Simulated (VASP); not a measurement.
# PbI2 in VASP: single point with PBE

Aim: the single point of PbI2 with PBE.

All numbers are computed with VASP 6.6.1; they aren't measurements. Logs are shortened: lines on timing, memory, paths and dates and some standing lists are left out, and cuts for length are marked.

## Step 1: The cell of the first run

The cell holds a slab with vacuum, 3 atoms: a = 4.657 Å, b = 4.657 Å, c = 16.772 Å, α = 90.00°, β = 90.00°, γ = 120.00°.

## Step 2: Single point, PBE

The input, INCAR:

```
SYSTEM = PbI2
  PREC = Accurate
  ENCUT = 400
  EDIFF = 1E-6
  ISMEAR = 0
  SIGMA = 0.05
  LREAL = .FALSE.
  LASPH = .TRUE.
  NELM = 120
  ALGO = Normal
  ISIF = 2
  LWAVE = .FALSE.
  LCHARG = .TRUE.
  GGA = PE
  LELF = .TRUE.
  LVHAR = .TRUE.
  NBANDS = 21
  GGA_COMPAT = .FALSE.
  NELMDL = -8
```

The input, KPOINTS:

```
regular mesh
0
G
  18 18 1
  0 0 0
```

The input, POSCAR:

```
PbI2
1.0
    4.6569081700      0.0000000000      0.0000000000
   -2.3284540800      4.0330007800      0.0000000000
    0.0000000000      0.0000000000     16.7722862800
Pb I
1 2
Direct
    0.0000000000      0.0000000000      0.5000000000
    0.6666666700      0.3333333300      0.6123733500
    0.3333333300      0.6666666700      0.3876266500
```

Potentials or basis: VASP PAW PBE potentials, release 64 (Pb_d, I).

Started as:

```console
$ cat potpaw_PBE.64/Pb_d/POTCAR potpaw_PBE.64/I/POTCAR > POTCAR
$ mpirun -np 1 vasp_std > vasp.out
```

OUTCAR:

```text
SYSTEM = PbI2
   PREC = Accurate
   ENCUT = 400
   EDIFF = 1E-6
   ISMEAR = 0
   LREAL = .FALSE.
   LASPH = .TRUE.
   NELM = 120
   ISIF = 2
   GGA = PE
   NELMDL = -8

 ion  position               nearest neighbor table
   1  0.000  0.000  0.500-   2 3.28   3 3.28   3 3.28   2 3.28   2 3.28   3 3.28
   2  0.667  0.333  0.612-   1 3.28   1 3.28   1 3.28
   3  0.333  0.667  0.388-   1 3.28   1 3.28   1 3.28

  LATTYP: Found a hexagonal cell.
 ALAT       =     4.6569081700
 C/A-ratio  =     3.6015926593

  Lattice vectors:

 A1 = (   4.6569081700,   0.0000000000,   0.0000000000)
 A2 = (  -2.3284540800,   4.0330007800,   0.0000000000)
 A3 = (   0.0000000000,   0.0000000000,  16.7722862800)

Analysis of symmetry for initial positions (statically):
=====================================================================
 Subroutine PRICEL returns:
 Original cell was already a primitive cell.

 Routine SETGRP: Setting up the symmetry group for a
 hexagonal supercell.

 Subroutine GETGRP returns: Found 12 space group operations
 (whereof 12 operations were pure point group operations)
 out of a pool of 24 trial point group operations.

The static configuration has the point symmetry D_3d.

Analysis of symmetry for dynamics (positions and initial velocities):
=====================================================================
 Subroutine PRICEL returns:
 Original cell was already a primitive cell.

 Routine SETGRP: Setting up the symmetry group for a
 hexagonal supercell.

 Subroutine GETGRP returns: Found 12 space group operations
 (whereof 12 operations were pure point group operations)
 out of a pool of 24 trial point group operations.

The dynamic configuration has the point symmetry D_3d.

 Subroutine INISYM returns: Found 12 space group operations
 (whereof 12 operations are pure point group operations),
 and found     1 'primitive' translations

----------------------------------------------------------------------------------------

                                     Primitive cell

  volume of cell :     315.0056

  direct lattice vectors                    reciprocal lattice vectors
     4.656908170  0.000000000  0.000000000     0.214734747  0.123977164  0.000000000
    -2.328454080  4.033000780  0.000000000     0.000000000  0.247954328  0.000000000
     0.000000000  0.000000000 16.772286280     0.000000000  0.000000000  0.059622164

  length of vectors
     4.656908170  4.656908169 16.772286280     0.247954328  0.247954328  0.059622164

  position of ions in fractional coordinates (direct lattice)
     0.000000000  0.000000000  0.500000000
     0.666666670  0.333333330  0.612373350
     0.333333330  0.666666670  0.387626650

  ion indices of the primitive-cell ions
   primitive index   ion index
                 1           1
                 2           2
                 3           3

----------------------------------------------------------------------------------------

 KPOINTS: regular mesh

Automatic generation of k-mesh.
 Grid dimensions read from file:
 generate k-points for:   18   18    1

 Generating k-lattice:

  Cartesian coordinates                     Fractional coordinates (reciprocal lattice)
     0.011929708  0.006887620  0.000000000     0.055555556 -0.000000000  0.000000000
     0.000000000  0.013775240  0.000000000     0.000000000  0.055555556  0.000000000
     0.000000000  0.000000000  0.059622164     0.000000000  0.000000000  1.000000000

  Length of vectors
     0.013775240  0.013775240  0.059622164

  Shift w.r.t. Gamma in fractional coordinates (k-lattice)
     0.000000000  0.000000000  0.000000000

 Subroutine IBZKPT returns following result:
 ===========================================

 Found     37 irreducible k-points:

 Following reciprocal coordinates:
            Coordinates               Weight
  0.000000  0.000000  0.000000      1.000000
  0.055556  0.000000  0.000000      6.000000
  0.111111  0.000000  0.000000      6.000000
  0.166667  0.000000  0.000000      6.000000
  0.222222  0.000000  0.000000      6.000000
  0.277778  0.000000  0.000000      6.000000
[... 16 lines left out ...]
  0.333333  0.111111  0.000000     12.000000
  0.388889  0.111111  0.000000     12.000000
 [... further k-points ...]
   k-points           NKPTS =     37   k-points in BZ     NKDIM =     37   number of bands    NBANDS=     21
   number of dos      NEDOS =    301   number of ions     NIONS =      3
   total plane-waves  NPLWV = 100800
   dimension x,y,z NGX =    30 NGY =   30 NGZ =  112
   dimension x,y,z NGXF=    60 NGYF=   60 NGZF=  224
   ions per type =               1   2
   NGX,Y,Z   is equivalent  to a cutoff of  10.71, 10.71, 11.10 a.u.
   NGXF,Y,Z  is equivalent  to a cutoff of  21.42, 21.42, 22.20 a.u.
 SYSTEM =  PbI2
   PREC   = accura    normal or accurate (medium, high low for compatibility)
   ISTART =      0    job   : 0-new  1-cont  2-samecut
   ICHARG =      2    charge: 1-file 2-atom 10-const
   ISPIN  =      1    spin polarized calculation?
   LNONCOLLINEAR =      F non collinear calculations
   LSORBIT =      F    spin-orbit coupling
   LASPH  =      T    aspherical Exc in radial PAW
   ENCUT  =  400.0 eV  29.40 Ry    5.42 a.u.   7.59  7.59 27.35*2*pi/ulx,y,z
   NELM   =    120;   NELMIN=  2; NELMDL= -8     # of ELM steps
   EDIFF  = 0.1E-05   stopping-criterion for ELM
   LREAL  =      F    real-space projection
[... 7 lines left out ...]
   TEBEG  =    0.0;   TEEND  =   0.0 temperature during run
   PSTRESS=    0.0 pullay stress
   NELECT =      28.0000    total number of electrons
   NUPDOWN=      -1.0000    fix difference up-down
   EMIN   =  10.00;   EMAX   =-10.00  energy-range for DOS
   EFERMI =   0.00;   METHOD = LEGACY
   ISMEAR =     0;   SIGMA  =   0.05  broadening in eV -4-tet -1-fermi 0-gaus
   EFERMI_NEDOS =   21; number of points for ismear=-14 and -15
   IALGO  =     38    algorithm
   IMIX   =      4    mixing-type and parameters
     AMIX     =   0.40;   BMIX     =  1.00
     AMIX_MAG =   1.60;   BMIX_MAG =  1.00
  volume/ion in A,a.u.               =     105.00       708.59
  Fermi-wavevector in a.u.,A,eV,Ry     =   0.730614  1.380661  7.262750  0.533797
  Thomas-Fermi vector in A             =   1.822628
   LORBIT       =      0    0 simple, 1 ext, 2 COOP (PROOUT), +10 PAW based schemes
   GGA     = PE    functional components
   LHFCALC =     F    Hartree Fock is set to
   AEXX    =    0.0000 exact exchange contribution
   IVDW    =     0    specifies the selected vdW correction
   LEPSILON=     F    determine dielectric tensor
   LRPA    =     F    only Hartree local field effects (RPA)
 non-spin polarized calculation
 Gauss-broadening in eV      SIGMA  =   0.05
  energy-cutoff  :      400.00
  volume of cell :      315.01
 maximum number of plane-waves:      5773
   NGX = 15   NGY = 15   NGZ = 55

 number of electron      28.0000018 magnetization

 Free energy of the ion-electron system (eV)
  ---------------------------------------------------
  ext. energy  EPLUGINS =         0.00000000
  ---------------------------------------------------
  free energy    TOTEN  =        -8.61161041 eV

  energy without entropy =       -8.61161041  energy(sigma->0) =       -8.61161041

 E-fermi :  -2.7327     XC(G=0):  -3.8251

 val. band max:       -2.9540995595   @ k =   0.1111   0.1111   0.0000
 cond. band min:      -0.4124130102   @ k =   0.0000   0.0000   0.0000
 fundamental gap:      2.5416865493
 Fermi energy:        -2.7326856059

 k-point     1 :       0.0000    0.0000    0.0000
  band No.  band energies     occupation
      1     -18.8617      2.00000
      2     -18.8617      2.00000
      3     -18.8542      2.00000
      4     -18.8478      2.00000
      5     -18.8478      2.00000
      6     -14.5279      2.00000
[... 13 lines left out ...]
     20       3.9520      0.00000
     21       4.5648      0.00000

 k-point     2 :       0.0556    0.0000    0.0000
  band No.  band energies     occupation
      1     -18.8625      2.00000
      2     -18.8614      2.00000
      3     -18.8539      2.00000
      4     -18.8481      2.00000
      5     -18.8477      2.00000
      6     -14.5162      2.00000
[... 13 lines left out ...]
     20       4.0219      0.00000
     21       4.5841      0.00000

 k-point     3 :       0.1111    0.0000    0.0000
  band No.  band energies     occupation
      1     -18.8647      2.00000
      2     -18.8604      2.00000
      3     -18.8532      2.00000
      4     -18.8487      2.00000
      5     -18.8475      2.00000
      6     -14.4816      2.00000
[... 13 lines left out ...]
     20       4.1730      0.00000
     21       4.3615      0.00000

 k-point     4 :       0.1667    0.0000    0.0000
  band No.  band energies     occupation
      1     -18.8684      2.00000
      2     -18.8592      2.00000
      3     -18.8522      2.00000
      4     -18.8491      2.00000
      5     -18.8468      2.00000
      6     -14.4266      2.00000
[... 13 lines left out ...]
     20       3.9486      0.00000
     21       4.4899      0.00000

 k-point     5 :       0.2222    0.0000    0.0000
  band No.  band energies     occupation
      1     -18.8731      2.00000
      2     -18.8580      2.00000
      3     -18.8520      2.00000
      4     -18.8484      2.00000
      5     -18.8457      2.00000
      6     -14.3550      2.00000
[... 13 lines left out ...]
     20       3.7533      0.00000
     21       4.6785      0.00000

 k-point     6 :       0.2778    0.0000    0.0000
  band No.  band energies     occupation
      1     -18.8782      2.00000
      2     -18.8573      2.00000
      3     -18.8526      2.00000
      4     -18.8468      2.00000
      5     -18.8440      2.00000
      6     -14.2726      2.00000
[... 13 lines left out ...]
     20       3.8693      0.00000
     21       4.8203      0.00000

 k-point     7 :       0.3333    0.0000    0.0000
  band No.  band energies     occupation
      1     -18.8830      2.00000
      2     -18.8569      2.00000
      3     -18.8534      2.00000
      4     -18.8450      2.00000
      5     -18.8420      2.00000
      6     -14.1870      2.00000
[... 13 lines left out ...]
     20       4.1293      0.00000
     21       5.0022      0.00000
[... 291 lines left out ...]
      1     -18.8736      2.00000
      2     -18.8591      2.00000
      3     -18.8509      2.00000
      4     -18.8495      2.00000
      5     -18.8447      2.00000
      6     -14.3260      2.00000
[... 13 lines left out ...]
     20       3.8393      0.00000
     21       4.3897      0.00000

 k-point    21 :       0.2222    0.1111    0.0000
  band No.  band energies     occupation
      1     -18.8778      2.00000
      2     -18.8590      2.00000
      3     -18.8515      2.00000
      4     -18.8481      2.00000
      5     -18.8429      2.00000
      6     -14.2466      2.00000
[... 13 lines left out ...]
     20       3.9430      0.00000
     21       4.4621      0.00000

 k-point    22 :       0.2778    0.1111    0.0000
  band No.  band energies     occupation
      1     -18.8818      2.00000
      2     -18.8590      2.00000
      3     -18.8522      2.00000
      4     -18.8463      2.00000
      5     -18.8413      2.00000
      6     -14.1643      2.00000
[... 13 lines left out ...]
     20       4.2001      0.00000
     21       4.6511      0.00000

 k-point    23 :       0.3333    0.1111    0.0000
  band No.  band energies     occupation
      1     -18.8851      2.00000
      2     -18.8592      2.00000
      3     -18.8527      2.00000
      4     -18.8445      2.00000
      5     -18.8403      2.00000
      6     -14.0880      2.00000
[... 13 lines left out ...]
     20       4.4867      0.00000
     21       4.9190      0.00000

 k-point    24 :       0.3889    0.1111    0.0000
  band No.  band energies     occupation
      1     -18.8873      2.00000
      2     -18.8594      2.00000
      3     -18.8531      2.00000
      4     -18.8431      2.00000
      5     -18.8397      2.00000
      6     -14.0289      2.00000
[... 13 lines left out ...]
     20       4.7409      0.00000
     21       5.1271      0.00000

 [... further k-points ...]

------------------------ aborting loop because EDIFF is reached ----------------------------------------

  FORCE on cell =-STRESS in cart. coord.  units (eV):
  Direction    XX          YY          ZZ          XY          YZ          ZX
  --------------------------------------------------------------------------------------
  -------------------------------------------------------------------------------------
  Total       -0.0989463     -0.0989463     -0.2233972     -0.0000000      0.0000000      0.0000000
  in kB       -0.5032596     -0.5032596     -1.1362402     -0.0000000      0.0000000      0.0000000
  external PRESSURE =      -0.7142531 kB  Pullay stress =       0.0000000 kB

 VOLUME and BASIS-vectors are now :
 -----------------------------------------------------------------------------
  energy-cutoff  :      400.00
  volume of cell :      315.01
      direct lattice vectors                 reciprocal lattice vectors
     4.656908170  0.000000000  0.000000000     0.214734747  0.123977164  0.000000000
    -2.328454080  4.033000780  0.000000000     0.000000000  0.247954328  0.000000000
     0.000000000  0.000000000 16.772286280     0.000000000  0.000000000  0.059622164

 POSITION                                       TOTAL-FORCE (eV/Angst)
 -----------------------------------------------------------------------------------
      0.00000      0.00000      8.38614         0.000000      0.000000      0.000000
      2.32845      1.34433     10.27090         0.000000     -0.000000     -0.053092
     -0.00000      2.68867      6.50139        -0.000000      0.000000      0.053092
 -----------------------------------------------------------------------------------
    total drift:                                0.000000      0.000000      0.000000

  FREE ENERGIE OF THE ION-ELECTRON SYSTEM (eV)
  ---------------------------------------------------
  free  energy   TOTEN  =        -8.6116104117 eV

  energy  without entropy=       -8.6116104117  energy(sigma->0) =       -8.61161041
```

Wall time 2.7 min (1 thread of Intel Xeon 8481C, shared host); peak memory 0.38 GiB.

Results:

| Property | Result |
| --- | --- |
| Free energy | -8.6116 eV |
| Largest force | 0.053 eV/Å |
| Band gap on the k mesh | 2.54 eV (least direct gap 2.87 eV) |

Forces in eV/Å, atoms in the order of the input:
```
Pb   0.000  0.000  0.000
I    0.000  0.000 -0.053
I    0.000  0.000  0.053
```

Caveat: there is no dipole correction, which matters where the two faces differ; spin-orbit coupling is left out, which moves the levels of the heavy elements.
